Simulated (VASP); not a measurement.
# CsCl (Fm-3m) in VASP: G0W0 quasiparticle levels with r2SCAN

Aim: the G0W0 quasiparticle levels of CsCl with r2SCAN.

Everything below comes from runs of VASP 6.6.1. Logs are shortened: lines on timing, memory, paths and dates and some standing lists are left out, and cuts for length are marked.

### Step 1. The cell of the first run

It takes space group Fm-3m (No. 225, cubic). The conventional cell has a = 7.004 Å, b = 7.004 Å, c = 7.004 Å, α = 90.00°, β = 90.00°, γ = 90.00°. Within 4.6 Å of Cs (site symmetry m-3m) lie 6 Cl at 3.50 Å. Within 4.6 Å of Cl (site symmetry m-3m) lie 6 Cs at 3.50 Å.

### Step 2. G0W0 quasiparticle levels, r2SCAN

Input file POSCAR:

```
CsCl
1.0
    0.0000000000      3.5020953260      3.5020953260
    3.5020953260      0.0000000000      3.5020953260
    3.5020953260      3.5020953260      0.0000000000
Cs Cl
1 1
Direct
    0.0000000000      0.0000000000      0.0000000000
    0.5000000000      0.5000000000      0.5000000000
```

Input file INCAR.step1:

```
SYSTEM = CsCl
PREC = Accurate
ENCUT = 500
EDIFF = 1E-8
ISMEAR = 0
SIGMA = 0.01
LREAL = .FALSE.
LASPH = .TRUE.
NELM = 80
ALGO = Normal
LWAVE = .TRUE.
LCHARG = .FALSE.
METAGGA = R2SCAN
LMIXTAU = .TRUE.
```

Input file INCAR.step2:

```
SYSTEM = CsCl
PREC = Accurate
ENCUT = 500
EDIFF = 1E-8
ISMEAR = 0
SIGMA = 0.01
LREAL = .FALSE.
LASPH = .TRUE.
NELM = 1
ALGO = Exact
LWAVE = .TRUE.
LCHARG = .FALSE.
METAGGA = R2SCAN
LMIXTAU = .TRUE.
NBANDS = 147
LOPTICS = .TRUE.
ISTART = 1
```

Input file INCAR.step3:

```
SYSTEM = CsCl
PREC = Accurate
ENCUT = 500
EDIFF = 1E-8
ISMEAR = 0
SIGMA = 0.01
LREAL = .FALSE.
LASPH = .TRUE.
ALGO = EVGW0
LWAVE = .FALSE.
LCHARG = .FALSE.
METAGGA = R2SCAN
LMIXTAU = .TRUE.
NELMGW = 1
NBANDS = 147
ENCUTGW = 80.0
NOMEGA = 48
PRECFOCK = Fast
ISTART = 1
NBANDSGW = 16
```

Input file KPOINTS:

```
regular mesh
0
G
  6 6 6
  0 0 0
```

Potentials or basis: VASP PAW PBE potentials, release 64 (Cs_sv_GW, Cl_GW).

Command:

```console
$ cat potpaw_PBE.64/Cs_sv_GW/POTCAR potpaw_PBE.64/Cl_GW/POTCAR > POTCAR
$ cp INCAR.step1 INCAR
$ mpirun -np 1 vasp_std > vasp.out
$ cp INCAR.step2 INCAR
$ mpirun -np 1 vasp_std > vasp.out
$ cp INCAR.step3 INCAR
$ mpirun -np 1 vasp_std > vasp.out
```

OUTCAR:

```text
SYSTEM = CsCl
   PREC = Accurate
   ENCUT = 500
   EDIFF = 1E-8
   ISMEAR = 0
   LREAL = .FALSE.
   LASPH = .TRUE.
   METAGGA = R2SCAN
   NELMGW = 1
   ENCUTGW = 80.0
   PRECFOCK = Fast
   ISTART = 1

 ion  position               nearest neighbor table
   1  0.000  0.000  0.000-
   2  0.500  0.500  0.500-

  LATTYP: Found a face centered cubic cell.
 ALAT       =     7.0041906520

  Lattice vectors:

 A1 = (   0.0000000000,   3.5020953260,   3.5020953260)
 A2 = (   3.5020953260,   0.0000000000,   3.5020953260)
 A3 = (   3.5020953260,   3.5020953260,   0.0000000000)

Analysis of symmetry for initial positions (statically):
=====================================================================
 Subroutine PRICEL returns:
 Original cell was already a primitive cell.

 Routine SETGRP: Setting up the symmetry group for a
 face centered cubic supercell.

 Subroutine GETGRP returns: Found 48 space group operations
 (whereof 48 operations were pure point group operations)
 out of a pool of 48 trial point group operations.

The static configuration has the point symmetry O_h .

Analysis of symmetry for dynamics (positions and initial velocities):
=====================================================================
 Subroutine PRICEL returns:
 Original cell was already a primitive cell.

 Routine SETGRP: Setting up the symmetry group for a
 face centered cubic supercell.

 Subroutine GETGRP returns: Found 48 space group operations
 (whereof 48 operations were pure point group operations)
 out of a pool of 48 trial point group operations.

The dynamic configuration has the point symmetry O_h .

 Subroutine INISYM returns: Found 48 space group operations
 (whereof 48 operations are pure point group operations),
 and found     1 'primitive' translations

----------------------------------------------------------------------------------------

                                     Primitive cell

  volume of cell :      85.9041

  direct lattice vectors                    reciprocal lattice vectors
     0.000000000  3.502095326  3.502095326    -0.142771671  0.142771671  0.142771671
     3.502095326  0.000000000  3.502095326     0.142771671 -0.142771671  0.142771671
     3.502095326  3.502095326  0.000000000     0.142771671  0.142771671 -0.142771671

  length of vectors
     4.952710707  4.952710707  4.952710707     0.247287787  0.247287787  0.247287787

  position of ions in fractional coordinates (direct lattice)
     0.000000000  0.000000000  0.000000000
     0.500000000  0.500000000  0.500000000

  ion indices of the primitive-cell ions
   primitive index   ion index
                 1           1
                 2           2

----------------------------------------------------------------------------------------

 KPOINTS: regular mesh

Automatic generation of k-mesh.
 Grid dimensions read from file:
 generate k-points for:    6    6    6

 Generating k-lattice:

  Cartesian coordinates                     Fractional coordinates (reciprocal lattice)
    -0.023795278  0.023795278  0.023795278     0.166666667  0.000000000  0.000000000
     0.023795278 -0.023795278  0.023795278     0.000000000  0.166666667  0.000000000
     0.023795278  0.023795278 -0.023795278     0.000000000  0.000000000  0.166666667

  Length of vectors
     0.041214631  0.041214631  0.041214631

  Shift w.r.t. Gamma in fractional coordinates (k-lattice)
     0.000000000  0.000000000  0.000000000

 Subroutine IBZKPT returns following result:
 ===========================================

 Found     16 irreducible k-points:

 Following reciprocal coordinates:
            Coordinates               Weight
  0.000000  0.000000  0.000000      1.000000
  0.166667  0.000000  0.000000      8.000000
  0.333333  0.000000  0.000000      8.000000
  0.500000  0.000000  0.000000      4.000000
  0.166667  0.166667  0.000000      6.000000
  0.333333  0.166667  0.000000     24.000000
[... 8 lines left out ...]
 -0.333333  0.333333  0.166667     24.000000
 -0.333333  0.500000  0.166667     12.000000
   k-points           NKPTS =     16   k-points in BZ     NKDIM =    216   number of bands    NBANDS=    147
   number of dos      NEDOS =    301   number of ions     NIONS =      2
   total plane-waves  NPLWV =  46656
   dimension x,y,z NGX =    36 NGY =   36 NGZ =   36
   dimension x,y,z NGXF=    72 NGYF=   72 NGZF=   72
   ions per type =               1   1
   NGX,Y,Z   is equivalent  to a cutoff of  12.08, 12.08, 12.08 a.u.
   NGXF,Y,Z  is equivalent  to a cutoff of  24.17, 24.17, 24.17 a.u.
 SYSTEM =  CsCl
   PREC   = accura    normal or accurate (medium, high low for compatibility)
   ISTART =      1    job   : 0-new  1-cont  2-samecut
   ICHARG =      0    charge: 1-file 2-atom 10-const
   ISPIN  =      1    spin polarized calculation?
   LNONCOLLINEAR =      F non collinear calculations
   LSORBIT =      F    spin-orbit coupling
   LASPH  =      T    aspherical Exc in radial PAW
   ENCUT  =  500.0 eV  36.75 Ry    6.06 a.u.   9.03  9.03  9.03*2*pi/ulx,y,z
   NELM   =     60;   NELMIN=  2; NELMDL=  0     # of ELM steps
   EDIFF  = 0.1E-07   stopping-criterion for ELM
   LREAL  =      F    real-space projection
   EDIFFG = 0.1E-06   stopping-criterion for IOM
   NSW    =      0    number of steps for IOM
   IBRION =     -1    ionic relax: 0-MD 1-quasi-New 2-CG
   NFREE  =      0    steps in history (QN), initial steepest desc. (CG)
   ISIF   =      0    stress and relaxation
   ISYM   =      3    0-nonsym 1-usesym 2-fastsym
   POTIM  = 0.5000    time-step for ionic-motion
   TEBEG  =    0.0;   TEEND  =   0.0 temperature during run
   PSTRESS=    0.0 pullay stress
   NELECT =      16.0000    total number of electrons
   NUPDOWN=      -1.0000    fix difference up-down
   EMIN   =  10.00;   EMAX   =-10.00  energy-range for DOS
   EFERMI =   0.00;   METHOD = LEGACY
   ISMEAR =     0;   SIGMA  =   0.01  broadening in eV -4-tet -1-fermi 0-gaus
   EFERMI_NEDOS =   21; number of points for ismear=-14 and -15
   IALGO  =     38    algorithm
   IMIX   =      4    mixing-type and parameters
     AMIX     =   0.40;   BMIX     =  1.00
     AMIX_MAG =   1.60;   BMIX_MAG =  1.00
  volume/ion in A,a.u.               =      42.95       289.85
  Fermi-wavevector in a.u.,A,eV,Ry     =   0.934925  1.766752 11.892650  0.874085
  Thomas-Fermi vector in A             =   2.061780
   LORBIT       =      0    0 simple, 1 ext, 2 COOP (PROOUT), +10 PAW based schemes
   METAGGA = R2SCAN    functional components
   LHFCALC =     T    Hartree Fock is set to
   PRECFOCK=fast      Normal, Fast or Accurate (Low or Medium for compatibility)
   ENCUT4O =  -1.0   cutoff for four orbital integrals eV
   NKREDX  =     1    reduce k-point grid by
   NKREDY  =     1    reduce k-point grid by
   NKREDZ  =     1    reduce k-point grid by
   AEXX    =    1.0000 exact exchange contribution
   HFSCREEN=    0.0000 screening length (either q_TF or 0.3 A-1)
   HFSCREENC=   0.0000 screening length for correlation (either q_TF or 0.3 A-1)
   ENCUTFOCK=  -1.0 apply spherical cutoff to Coloumb kernel
   IVDW    =     0    specifies the selected vdW correction
   LEPSILON=     F    determine dielectric tensor
   LRPA    =     F    only Hartree local field effects (RPA)
   LRPAFORCE           =     F    calculate RPA forces
   ENCUTGW             =  80.0    cutoff for response function in eV
   ENCUTGWSOFT         =  64.0    soft cutoff for Coulomb kernel in GW response function in eV
   ENCUTLF             =  -1.0    cutoff for local field effects
   NELMGW              =     1    number of iterations in solving QP/BSE equation
   NELMHF              =     1    number of iterations in the inner HF iteration
   NKREDLFX            =     1    NKREDLFY  =   1   NKREDLFZ  =   1
 non-spin polarized calculation
 Gauss-broadening in eV      SIGMA  =   0.01
  energy-cutoff  :      500.00
  volume of cell :       85.90
 maximum number of plane-waves:      2202
  NGX = 20; NGY = 20; NGZ = 20
   NGX = 19   NGY = 19   NGZ = 19
 maximum number of plane-waves:       150
 NGX is ok and might be reduce to    18

 QP shifts <psi_nk| G(iteration)W_0 |psi_nk>: iteration 1
 for sc-GW calculations column KS-energies equals QP-energies in previous step
 and V_xc(KS)=  KS-energies - (<T + V_ion + V_H > + <T+V_H+V_ion>^1  + <V_x>^1)

 k-point   1 :       0.0000    0.0000    0.0000
  band No.  KS-energies  QP-energies   sigma(KS)   V_xc(KS)     V^pw_x(r,r')   Z            occupation Imag(sigma)

      1     -20.7148     -21.3260     -15.8669     -14.9885     -22.7254       0.6958       2.0000       1.0497
      2     -13.7356     -14.2246     -16.9701     -16.2153     -24.3448       0.6479       2.0000       0.9866
      3      -7.0628      -8.9198     -15.5884     -13.3625     -17.5174       0.8343       2.0000       0.0740
      4      -7.0628      -8.9198     -15.5884     -13.3625     -17.5174       0.8343       2.0000       0.0740
      5      -7.0628      -8.9198     -15.5884     -13.3625     -17.5174       0.8343       2.0000       0.0740
      6      -1.3266      -2.8104     -16.1189     -14.2758     -18.3108       0.8051       2.0000       0.0780
[... 8 lines left out ...]
     15       9.5041      10.0943      -3.8220      -4.5149      -0.7843       0.8518       0.0000      -0.1009
     16      14.7834      16.9901      -6.5522      -9.2020      -2.4921       0.8328       0.0000      -0.1866

 k-point   2 :       0.1667    0.0000    0.0000
  band No.  KS-energies  QP-energies   sigma(KS)   V_xc(KS)     V^pw_x(r,r')   Z            occupation Imag(sigma)

      1     -20.7057     -21.3171     -15.8773     -14.9989     -22.7296       0.6960       2.0000       1.0442
      2     -13.7514     -14.2414     -16.9492     -16.1912     -24.3241       0.6466       2.0000       0.9841
      3      -7.0898      -8.9450     -15.5516     -13.3257     -17.4794       0.8335       2.0000       0.0732
      4      -7.0653      -8.9231     -15.5779     -13.3520     -17.4999       0.8346       2.0000       0.0730
      5      -7.0653      -8.9231     -15.5779     -13.3520     -17.4999       0.8346       2.0000       0.0730
      6      -1.5004      -3.0200     -15.7775     -13.8844     -17.9448       0.8027       2.0000       0.0786
[... 8 lines left out ...]
     15      10.4603      11.2210      -4.3149      -5.2147      -1.1892       0.8454       0.0000      -0.1136
     16      13.1908      14.6787      -6.4536      -8.2168      -2.9929       0.8438       0.0000      -0.1546

 k-point   3 :       0.3333    0.0000    0.0000
  band No.  KS-energies  QP-energies   sigma(KS)   V_xc(KS)     V^pw_x(r,r')   Z            occupation Imag(sigma)

      1     -20.6873     -21.2994     -15.8984     -15.0200     -22.7380       0.6968       2.0000       1.0330
      2     -13.7831     -14.2719     -16.9066     -16.1426     -24.2825       0.6398       2.0000       0.9791
      3      -7.1437      -8.9981     -15.4793     -13.2532     -17.4070       0.8330       2.0000       0.0721
      4      -7.0702      -8.9305     -15.5574     -13.3316     -17.4653       0.8358       2.0000       0.0712
      5      -7.0702      -8.9305     -15.5574     -13.3316     -17.4653       0.8358       2.0000       0.0712
      6      -1.7973      -3.3842     -15.3095     -13.3294     -17.4659       0.8014       2.0000       0.0815
[... 8 lines left out ...]
     15      11.1912      12.4401      -6.0688      -7.5475      -2.8566       0.8446       0.0000      -0.1051
     16      11.7866      13.2383      -6.5303      -8.2536      -3.2545       0.8424       0.0000      -0.1075

 k-point   4 :       0.5000    0.0000    0.0000
  band No.  KS-energies  QP-energies   sigma(KS)   V_xc(KS)     V^pw_x(r,r')   Z            occupation Imag(sigma)

      1     -20.6780     -21.2905     -15.9091     -15.0306     -22.7423       0.6973       2.0000       1.0273
      2     -13.7990     -14.2866     -16.8850     -16.1181     -24.2615       0.6359       2.0000       0.9768
      3      -7.1707      -9.0244     -15.4439     -13.2177     -17.3727       0.8327       2.0000       0.0718
      4      -7.0725      -8.9337     -15.5474     -13.3216     -17.4481       0.8362       2.0000       0.0702
      5      -7.0725      -8.9337     -15.5474     -13.3216     -17.4481       0.8362       2.0000       0.0702
      6      -1.9278      -3.5455     -15.1369     -13.1187     -17.2972       0.8015       2.0000       0.0833
[... 8 lines left out ...]
     15      10.0742      11.7048      -7.8292      -9.7999      -4.7479       0.8274       0.0000      -0.0963
     16      10.0742      11.7048      -7.8292      -9.7999      -4.7479       0.8274       0.0000      -0.0963
[... 184 lines left out ...]
      1     -20.6766     -21.2895     -15.9104     -15.0328     -22.7442       0.6983       2.0000       1.0308
      2     -13.7712     -14.2589     -16.9285     -16.1691     -24.3101       0.6422       2.0000       0.9818
      3      -7.2468      -9.1259     -15.3897     -13.1167     -17.3626       0.8267       2.0000       0.0814
      4      -7.2435      -9.1209     -15.3619     -13.0979     -17.3157       0.8293       2.0000       0.0776
      5      -7.1018      -8.9632     -15.5291     -13.2983     -17.4475       0.8344       2.0000       0.0722
      6      -1.6843      -3.2464     -15.5655     -13.6186     -17.7359       0.8023       2.0000       0.0804
[... 8 lines left out ...]
     15      10.0302      11.3560      -6.9915      -8.5684      -3.8927       0.8408       0.0000      -0.0891
     16      11.6410      13.0429      -6.4154      -8.0787      -3.2353       0.8429       0.0000      -0.1065

 k-point  15 :      -0.3333    0.3333    0.1667
  band No.  KS-energies  QP-energies   sigma(KS)   V_xc(KS)     V^pw_x(r,r')   Z            occupation Imag(sigma)

      1     -20.6709     -21.2851     -15.9168     -15.0395     -22.7473       0.7001       2.0000       1.0285
      2     -13.7723     -14.2585     -16.9290     -16.1702     -24.3126       0.6407       2.0000       0.9819
      3      -7.3067      -9.1923     -15.3149     -13.0322     -17.2969       0.8260       2.0000       0.0826
      4      -7.2902      -9.1789     -15.3293     -13.0448     -17.3065       0.8267       2.0000       0.0824
      5      -7.0887      -8.9483     -15.5378     -13.3137     -17.4469       0.8361       2.0000       0.0705
      6      -1.7210      -3.2886     -15.5795     -13.6212     -17.7758       0.8005       2.0000       0.0820
[... 8 lines left out ...]
     15      10.3345      11.4821      -6.1569      -7.5187      -3.0562       0.8427       0.0000      -0.0966
     16      11.2726      12.4473      -6.6054      -7.9995      -3.4336       0.8426       0.0000      -0.0949

 k-point  16 :      -0.3333    0.5000    0.1667
  band No.  KS-energies  QP-energies   sigma(KS)   V_xc(KS)     V^pw_x(r,r')   Z            occupation Imag(sigma)

      1     -20.6688     -21.2837     -15.9190     -15.0423     -22.7490       0.7013       2.0000       1.0297
      2     -13.7586     -14.2445     -16.9510     -16.1963     -24.3379       0.6439       2.0000       0.9845
      3      -7.4200      -9.3281     -15.1976     -12.8804     -17.2124       0.8234       2.0000       0.0894
      4      -7.2939      -9.1807     -15.3417     -13.0564     -17.3270       0.8256       2.0000       0.0836
      5      -7.1232      -8.9861     -15.5105     -13.2755     -17.4365       0.8335       2.0000       0.0730
      6      -1.5977      -3.1373     -15.7672     -13.8451     -17.9622       0.8010       2.0000       0.0805
[... 8 lines left out ...]
     15      10.4996      11.6561      -6.1629      -7.5375      -3.0276       0.8413       0.0000      -0.1048
     16      11.3838      12.2649      -5.7490      -6.8056      -2.4319       0.8339       0.0000      -0.1319
```

Wall time 72 min (1 thread of Intel Xeon 8259CL, shared host); peak memory 1.8 GiB.

Results:

```yaml
Quasiparticle_gap: 7.53 eV
Least_direct_quasiparticle_gap: 7.55 eV
Band_gap_of_the_starting_levels_on_the_mesh: 5.49 eV
Least_direct_gap_of_the_starting_levels_on_the_mesh: 5.51 eV
```

Caveat: bands, screening cutoff and mesh are small and nothing is extrapolated, so the quasiparticle values aren't converged; spin-orbit coupling is left out, which moves the levels of the heavy elements.
